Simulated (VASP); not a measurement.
Input of a VASP 6.6.1 run:

File INCAR:

```
SYSTEM = CuCl
ALGO     = Normal         ! electronic algorithm
EDIFF    = 1E-6           ! SCF threshold, eV
ENCUT    = 600            ! plane-wave cutoff, eV
GGA      = PE             ! functional
GGA_COMPAT= .False.      
ISIF     = 2              ! what is computed and relaxed
ISMEAR   = 0              ! smearing method
LASPH    = .True.         ! aspherical terms in the spheres
LCHARG   = .False.        ! write CHGCAR
LREAL    = .False.        ! projectors in reciprocal space
LWAVE    = .False.        ! write WAVECAR
NBANDS   = 16             ! bands
NELM     = 120            ! most SCF steps
PREC     = Accurate       ! precision mode
SIGMA    = 0.01           ! smearing width, eV
```

The input KPOINTS:

```
k-points
0
Gamma
  4 4 4
  0 0 0
```

POSCAR

```
CuCl
1.0
    0.0000000000      2.7325623600      2.7325623600
    2.7325623600      0.0000000000      2.7325623600
    2.7325623600      2.7325623600      0.0000000000
Cu Cl
1 1
Direct
    0.0000000000      0.0000000000      0.0000000000
    0.2500000000      0.2500000000      0.2500000000
```

Potentials or basis: VASP PAW PBE potentials, release 64 (Cu, Cl).

The run is started by

```console
$ cat potpaw_PBE.64/Cu/POTCAR potpaw_PBE.64/Cl/POTCAR > POTCAR
$ mpirun -np 1 vasp_std > vasp.out
```

What does it give for the pressure?

-0.9 GPa.

Estimate the band gap on the k mesh.

0.49 eV, direct.

Caveat: the k points lie up to 0.50 Å⁻¹ apart.

The PBE single point behind this (2 atoms in its input) took 7.2 s of wall time on one MPI rank of Intel Xeon 6975P-C. The host was shared, so the time is rough.
